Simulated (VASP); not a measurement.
# AcSiRu (P-6m2) in VASP: notebook

The runs below take AcSiRu through single point, with PBEsol.

All numbers are computed with VASP 6.6.1; they aren't measurements. Logs are shortened: lines on timing, memory, paths and dates and some standing lists are left out, and cuts for length are marked.

**1. The cell of the first run**

Symmetry: P-6m2, No. 187, hexagonal system. Conventional cell: a = 4.358 Å, b = 4.358 Å, c = 4.693 Å, α = 90.00°, β = 90.00°, γ = 120.00°. Ac (site symmetry -6m2) has 6 Ru at 3.44 Å and 6 Si at 3.44 Å and 6 Ac at 4.36 Å within 4.5 Å. Ru (site symmetry -6m2) has 3 Si at 2.52 Å within 3.3 Å. Si (site symmetry -6m2) has 3 Ru at 2.52 Å within 3.3 Å.

**2. Single point, PBEsol**

INCAR reads:

```
SYSTEM = AcSiRu
PREC = Accurate ; ENCUT = 520
EDIFF = 1E-7 ; ISMEAR = 0
SIGMA = 0.05 ; LREAL = .FALSE.
LASPH = .TRUE. ; NELM = 100
ALGO = Normal ; ISIF = 2
LWAVE = .FALSE. ; LCHARG = .FALSE.
GGA = PS ; NBANDS = 22
```

KPOINTS reads:

```
regular mesh
0
G
  6 6 4
  0 0 0
```

POSCAR reads:

```
AcSiRu
1.0
    4.3580796567      0.0000000000      0.0000000000
   -2.1790398284      3.7742076944      0.0000000000
    0.0000000000      0.0000000000      4.6934643976
Ac Ru Si
1 1 1
Direct
    0.0000000000      0.0000000000      0.0000000000
    0.6666666667      0.3333333333      0.5000000000
    0.3333333333      0.6666666667      0.5000000000
```

Potentials or basis: VASP PAW PBE potentials, release 64 (Ac, Ru_pv, Si).

The run is started by

```bash
cat potpaw_PBE.64/Ac/POTCAR potpaw_PBE.64/Ru_pv/POTCAR potpaw_PBE.64/Si/POTCAR > POTCAR
mpirun -np 1 vasp_std > vasp.out
```

OUTCAR:

```text
SYSTEM = AcSiRu
   PREC = Accurate
   ENCUT = 520
   EDIFF = 1E-7
   ISMEAR = 0
   LREAL = .FALSE.
   LASPH = .TRUE.
   NELM = 100
   ISIF = 2
   GGA = PS

 ion  position               nearest neighbor table
   1  0.000  0.000  0.000-   2 3.44   2 3.44   2 3.44   2 3.44   2 3.44   2 3.44
   2  0.667  0.333  0.500-   3 2.52   3 2.52   3 2.52   1 3.44   1 3.44   1 3.44   1 3.44   1 3.44
                             1 3.44
   3  0.333  0.667  0.500-   2 2.52   2 2.52   2 2.52

  LATTYP: Found a hexagonal cell.
 ALAT       =     4.3580796567
 C/A-ratio  =     1.0769570011

  Lattice vectors:

 A1 = (   4.3580796567,   0.0000000000,   0.0000000000)
 A2 = (  -2.1790398284,   3.7742076944,   0.0000000000)
 A3 = (   0.0000000000,   0.0000000000,   4.6934643976)

Analysis of symmetry for initial positions (statically):
=====================================================================
 Subroutine PRICEL returns:
 Original cell was already a primitive cell.

 Routine SETGRP: Setting up the symmetry group for a
 hexagonal supercell.

 Subroutine GETGRP returns: Found 12 space group operations
 (whereof 12 operations were pure point group operations)
 out of a pool of 24 trial point group operations.

The static configuration has the point symmetry D_3h.

Analysis of symmetry for dynamics (positions and initial velocities):
=====================================================================
 Subroutine PRICEL returns:
 Original cell was already a primitive cell.

 Routine SETGRP: Setting up the symmetry group for a
 hexagonal supercell.

 Subroutine GETGRP returns: Found 12 space group operations
 (whereof 12 operations were pure point group operations)
 out of a pool of 24 trial point group operations.

The dynamic configuration has the point symmetry D_3h.

 Subroutine INISYM returns: Found 12 space group operations
 (whereof 12 operations are pure point group operations),
 and found     1 'primitive' translations

----------------------------------------------------------------------------------------

                                     Primitive cell

  volume of cell :      77.1995

  direct lattice vectors                    reciprocal lattice vectors
     4.358079657  0.000000000  0.000000000     0.229458862  0.132478136  0.000000000
    -2.179039828  3.774207694  0.000000000     0.000000000  0.264956272  0.000000000
     0.000000000  0.000000000  4.693464398     0.000000000  0.000000000  0.213062232

  length of vectors
     4.358079657  4.358079657  4.693464398     0.264956272  0.264956272  0.213062232

  position of ions in fractional coordinates (direct lattice)
     0.000000000  0.000000000  0.000000000
     0.666666667  0.333333333  0.500000000
     0.333333333  0.666666667  0.500000000

  ion indices of the primitive-cell ions
   primitive index   ion index
                 1           1
                 2           2
                 3           3

----------------------------------------------------------------------------------------

 KPOINTS: regular mesh

Automatic generation of k-mesh.
 Grid dimensions read from file:
 generate k-points for:    6    6    4

 Generating k-lattice:

  Cartesian coordinates                     Fractional coordinates (reciprocal lattice)
     0.038243144  0.022079689  0.000000000     0.166666667  0.000000000  0.000000000
     0.000000000  0.044159379  0.000000000     0.000000000  0.166666667  0.000000000
     0.000000000  0.000000000  0.053265558     0.000000000  0.000000000  0.250000000

  Length of vectors
     0.044159379  0.044159379  0.053265558

  Shift w.r.t. Gamma in fractional coordinates (k-lattice)
     0.000000000  0.000000000  0.000000000

 Subroutine IBZKPT returns following result:
 ===========================================

 Found     21 irreducible k-points:

 Following reciprocal coordinates:
            Coordinates               Weight
  0.000000  0.000000  0.000000      1.000000
  0.166667 -0.000000  0.000000      6.000000
  0.333333  0.000000  0.000000      6.000000
  0.500000 -0.000000  0.000000      3.000000
  0.166667  0.166667  0.000000      6.000000
  0.333333  0.166667  0.000000     12.000000
[... 13 lines left out ...]
  0.333333  0.166667  0.500000     12.000000
  0.333333  0.333333  0.500000      2.000000
   k-points           NKPTS =     21   k-points in BZ     NKDIM =     21   number of bands    NBANDS=     22
   number of dos      NEDOS =    301   number of ions     NIONS =      3
   total plane-waves  NPLWV =  36864
   dimension x,y,z NGX =    32 NGY =   32 NGZ =   36
   dimension x,y,z NGXF=    64 NGYF=   64 NGZF=   72
   ions per type =               1   1   1
   NGX,Y,Z   is equivalent  to a cutoff of  12.21, 12.21, 12.75 a.u.
   NGXF,Y,Z  is equivalent  to a cutoff of  24.41, 24.41, 25.50 a.u.
 SYSTEM =  AcSiRu
   PREC   = accura    normal or accurate (medium, high low for compatibility)
   ISTART =      0    job   : 0-new  1-cont  2-samecut
   ICHARG =      2    charge: 1-file 2-atom 10-const
   ISPIN  =      1    spin polarized calculation?
   LNONCOLLINEAR =      F non collinear calculations
   LSORBIT =      F    spin-orbit coupling
   LASPH  =      T    aspherical Exc in radial PAW
   ENCUT  =  520.0 eV  38.22 Ry    6.18 a.u.   8.10  8.10  8.73*2*pi/ulx,y,z
   NELM   =    100;   NELMIN=  2; NELMDL= -5     # of ELM steps
   EDIFF  = 0.1E-06   stopping-criterion for ELM
   LREAL  =      F    real-space projection
   EDIFFG = 0.1E-05   stopping-criterion for IOM
   NSW    =      0    number of steps for IOM
   IBRION =     -1    ionic relax: 0-MD 1-quasi-New 2-CG
   NFREE  =      0    steps in history (QN), initial steepest desc. (CG)
   ISIF   =      2    stress and relaxation
   ISYM   =      2    0-nonsym 1-usesym 2-fastsym
   POTIM  = 0.5000    time-step for ionic-motion
   TEBEG  =    0.0;   TEEND  =   0.0 temperature during run
   PSTRESS=    0.0 pullay stress
   NELECT =      29.0000    total number of electrons
   NUPDOWN=      -1.0000    fix difference up-down
   EMIN   =  10.00;   EMAX   =-10.00  energy-range for DOS
[... 5 lines left out ...]
     AMIX     =   0.40;   BMIX     =  1.00
     AMIX_MAG =   1.60;   BMIX_MAG =  1.00
  volume/ion in A,a.u.               =      25.73       173.66
  Fermi-wavevector in a.u.,A,eV,Ry     =   1.181234  2.232209 18.984402  1.395314
  Thomas-Fermi vector in A             =   2.317511
   LORBIT       =      0    0 simple, 1 ext, 2 COOP (PROOUT), +10 PAW based schemes
   GGA     = PS    functional components
   LHFCALC =     F    Hartree Fock is set to
   AEXX    =    0.0000 exact exchange contribution
   IVDW    =     0    specifies the selected vdW correction
   LEPSILON=     F    determine dielectric tensor
   LRPA    =     F    only Hartree local field effects (RPA)
 non-spin polarized calculation
 Gauss-broadening in eV      SIGMA  =   0.05
  energy-cutoff  :      520.00
  volume of cell :       77.20
 maximum number of plane-waves:      2095
   NGX = 17   NGY = 17   NGZ = 17

 number of electron      28.9999997 magnetization

 Free energy of the ion-electron system (eV)
  ---------------------------------------------------
  ext. energy  EPLUGINS =         0.00000000
  ---------------------------------------------------
  free energy    TOTEN  =       -21.54766931 eV

  energy without entropy =      -21.54189670  energy(sigma->0) =      -21.54478300

 E-fermi :   6.9258     XC(G=0): -10.5148

 val. band max:        6.9043041438   @ k =   0.5000  -0.0000   0.2500
 cond. band min:       6.9394215173   @ k =   0.1667   0.1667   0.2500
 fundamental gap:      0.0351173735
 Fermi energy:         6.9257615824

 k-point     1 :       0.0000    0.0000    0.0000
  band No.  band energies     occupation
      1     -34.9739      2.00000
      2     -34.9739      2.00000
      3     -34.8142      2.00000
      4     -28.1077      2.00000
      5      -7.7922      2.00000
      6      -7.6891      2.00000
[... 14 lines left out ...]
     21      11.4345      0.00000
     22      11.9396      0.00000

 k-point     2 :       0.1667   -0.0000    0.0000
  band No.  band energies     occupation
      1     -34.9749      2.00000
      2     -34.9741      2.00000
      3     -34.8141      2.00000
      4     -28.1023      2.00000
      5      -7.8422      2.00000
      6      -7.7746      2.00000
[... 14 lines left out ...]
     21      10.9731      0.00000
     22      11.2518      0.00000

 k-point     3 :       0.3333    0.0000    0.0000
  band No.  band energies     occupation
      1     -34.9769      2.00000
      2     -34.9745      2.00000
      3     -34.8139      2.00000
      4     -28.0917      2.00000
      5      -8.1207      2.00000
      6      -7.7774      2.00000
[... 14 lines left out ...]
     21      11.1065      0.00000
     22      11.7363      0.00000

 k-point     4 :       0.5000   -0.0000    0.0000
  band No.  band energies     occupation
      1     -34.9779      2.00000
      2     -34.9748      2.00000
      3     -34.8138      2.00000
      4     -28.0863      2.00000
      5      -8.2488      2.00000
      6      -7.8061      2.00000
[... 14 lines left out ...]
     21      11.6056      0.00000
     22      12.1833      0.00000

 k-point     5 :       0.1667    0.1667    0.0000
  band No.  band energies     occupation
      1     -34.9762      2.00000
      2     -34.9746      2.00000
      3     -34.8139      2.00000
      4     -28.0944      2.00000
      5      -8.0270      2.00000
      6      -7.7926      2.00000
[... 14 lines left out ...]
     21      11.6318      0.00000
     22      11.7190      0.00000

 k-point     6 :       0.3333    0.1667    0.0000
  band No.  band energies     occupation
      1     -34.9774      2.00000
      2     -34.9753      2.00000
      3     -34.8138      2.00000
      4     -28.0864      2.00000
      5      -8.1791      2.00000
      6      -7.8851      2.00000
[... 14 lines left out ...]
     21      11.9366      0.00000
     22      12.1571      0.00000

 k-point     7 :       0.3333    0.3333    0.0000
  band No.  band energies     occupation
      1     -34.9769      2.00000
      2     -34.9765      2.00000
      3     -34.8137      2.00000
      4     -28.0837      2.00000
      5      -8.0899      2.00000
      6      -8.0610      2.00000
[... 249 lines left out ...]
      6      -7.9652      2.00000
[... 14 lines left out ...]
     21      12.0616      0.00000
     22      12.1965      0.00000

 k-point    18 :       0.5000   -0.0000    0.5000
  band No.  band energies     occupation
      1     -34.9776      2.00000
      2     -34.9747      2.00000
      3     -34.8145      2.00000
      4     -28.0834      2.00000
      5      -8.1764      2.00000
      6      -7.9157      2.00000
[... 14 lines left out ...]
     21      11.9091      0.00000
     22      12.2048      0.00000

 k-point    19 :       0.1667    0.1667    0.5000
  band No.  band energies     occupation
      1     -34.9760      2.00000
      2     -34.9745      2.00000
      3     -34.8148      2.00000
      4     -28.0904      2.00000
      5      -7.9900      2.00000
      6      -7.9731      2.00000
[... 14 lines left out ...]
     21      11.6085      0.00000
     22      12.2244      0.00000

 k-point    20 :       0.3333    0.1667    0.5000
  band No.  band energies     occupation
      1     -34.9772      2.00000
      2     -34.9752      2.00000
      3     -34.8145      2.00000
      4     -28.0834      2.00000
      5      -8.1165      2.00000
      6      -7.9169      2.00000
[... 14 lines left out ...]
     21      12.0068      0.00000
     22      12.0673      0.00000

 k-point    21 :       0.3333    0.3333    0.5000
  band No.  band energies     occupation
      1     -34.9768      2.00000
      2     -34.9762      2.00000
      3     -34.8144      2.00000
      4     -28.0811      2.00000
      5      -8.0552      2.00000
      6      -8.0070      2.00000
[... 14 lines left out ...]
     21      11.9828      0.00000
     22      12.0887      0.00000

------------------------ aborting loop because EDIFF is reached ----------------------------------------

  FORCE on cell =-STRESS in cart. coord.  units (eV):
  Direction    XX          YY          ZZ          XY          YZ          ZX
  --------------------------------------------------------------------------------------
  -------------------------------------------------------------------------------------
  Total       -5.9973877     -5.9973877     -3.9132925      0.0000000     -0.0000000      0.0000000
  in kB     -124.4681451   -124.4681451    -81.2154027      0.0000000     -0.0000000      0.0000000
  external PRESSURE =    -110.0505643 kB  Pullay stress =       0.0000000 kB

 VOLUME and BASIS-vectors are now :
 -----------------------------------------------------------------------------
  energy-cutoff  :      520.00
  volume of cell :       77.20
      direct lattice vectors                 reciprocal lattice vectors
     4.358079657  0.000000000  0.000000000     0.229458862  0.132478136  0.000000000
    -2.179039828  3.774207694  0.000000000     0.000000000  0.264956272  0.000000000
     0.000000000  0.000000000  4.693464398     0.000000000  0.000000000  0.213062232

 POSITION                                       TOTAL-FORCE (eV/Angst)
 -----------------------------------------------------------------------------------
      0.00000      0.00000      0.00000        -0.000000     -0.000000      0.000000
      2.17904      1.25807      2.34673        -0.000000      0.000000      0.000000
     -0.00000      2.51614      2.34673         0.000000     -0.000000      0.000000
 -----------------------------------------------------------------------------------
    total drift:                                0.000000     -0.000000      0.000000

  FREE ENERGIE OF THE ION-ELECTRON SYSTEM (eV)
  ---------------------------------------------------
  free  energy   TOTEN  =       -21.5476693104 eV

  energy  without entropy=      -21.5418966983  energy(sigma->0) =      -21.54478300
```

Run time: 32 s. Hardware: 1 thread of Intel Xeon Platinum 8259CL at 2.50GHz (Skylake/Cascade Lake), shared host; peak memory 0.21 GiB.

What came out:

```yaml
Free_energy: -21.5477 eV
Pressure: -11.0 GPa
Band_gap_on_the_k_mesh: zero (an odd number of electrons rules out a gap without spin polarisation)
```

Stress tensor (GPa, compression positive):
```
-12.45   0.00   0.00
  0.00 -12.45   0.00
  0.00   0.00  -8.12
```

Caveat: the cell stands under tension; the PAW data sets were made with another functional, which shifts forces and pressure a little; spin-orbit coupling is left out, which moves the levels of the heavy elements.

**3. Single point, PBEsol**

This run uses another cell than the first one, of 22.59 Å³/atom.

INCAR reads:

```
PREC     = Accurate       # precision mode
ENCUT    = 520            # plane-wave cutoff, eV
EDIFF    = 1E-7           # SCF threshold, eV
ISMEAR   = 0              # smearing method
SIGMA    = 0.05           # smearing width, eV
LREAL    = False          # projectors in reciprocal space
LASPH    = True           # aspherical terms in the spheres
NELM     = 100            # most SCF steps
ALGO     = Normal         # electronic algorithm
ISIF     = 2              # what is computed and relaxed
LWAVE    = False          # write WAVECAR
LCHARG   = True           # write CHGCAR
GGA      = PS             # functional
LELF     = True           # ELF
LVHAR    = True         
NBANDS   = 22             # bands
```

KPOINTS reads:

```
Automatic mesh
0
Gamma
  8 8 8
```

POSCAR reads:

```
AcSiRu
1.0
    4.1314922097      0.0000000000      0.0000000000
   -2.0657461049      3.5779772092      0.0000000000
    0.0000000000      0.0000000000      4.5842817951
Ac Ru Si
1 1 1
Direct
    0.0000000000      0.0000000000      0.0000000000
    0.6666666667      0.3333333333      0.5000000000
    0.3333333333      0.6666666667      0.5000000000
```

Potentials or basis: VASP PAW PBE potentials, release 64 (Ac, Ru_pv, Si).

The run is started by

```bash
cat potpaw_PBE.64/Ac/POTCAR potpaw_PBE.64/Ru_pv/POTCAR potpaw_PBE.64/Si/POTCAR > POTCAR
mpirun -np 1 vasp_std > vasp.out
```

It took 63 s on 1 thread of Intel Xeon Platinum 8259CL at 2.50GHz (Skylake/Cascade Lake), shared host; peak memory 0.25 GiB.

The run converged. Its results:

| Item | Value |
| --- | --- |
| Free energy | -21.9492 eV |
| Pressure | -0.1 GPa |
| Band gap on the k mesh | zero (an odd number of electrons rules out a gap without spin polarisation) |

Stress tensor (GPa, compression positive):
```
-0.11  0.00  0.00
 0.00 -0.11  0.00
 0.00  0.00 -0.20
```

Levels at points of the mesh, in eV from the Fermi level:
| k point | band 12 | band 13 | band 14 | band 15 | band 16 | band 17 |
| --- | --- | --- | --- | --- | --- | --- |
| (0.00, 0.00, 0.00) | -1.62 | -1.62 | -0.33 | 0.81 | 1.28 | 1.28 |
| (0.50, 0.00, 0.00) | -2.05 | -2.04 | -1.68 | 0.52 | 0.62 | 1.24 |
| (0.00, 0.00, 0.50) | -1.90 | -1.90 | -1.03 | 2.16 | 2.75 | 2.75 |
| (0.50, 0.00, 0.50) | -1.63 | -1.41 | -1.02 | -0.76 | -0.13 | 1.06 |

Caveat: the PAW data sets were made with another functional, which shifts forces and pressure a little; spin-orbit coupling is left out, which moves the levels of the heavy elements.

The gap in the log of VASP goes by the Fermi energy; the results here count the filled bands.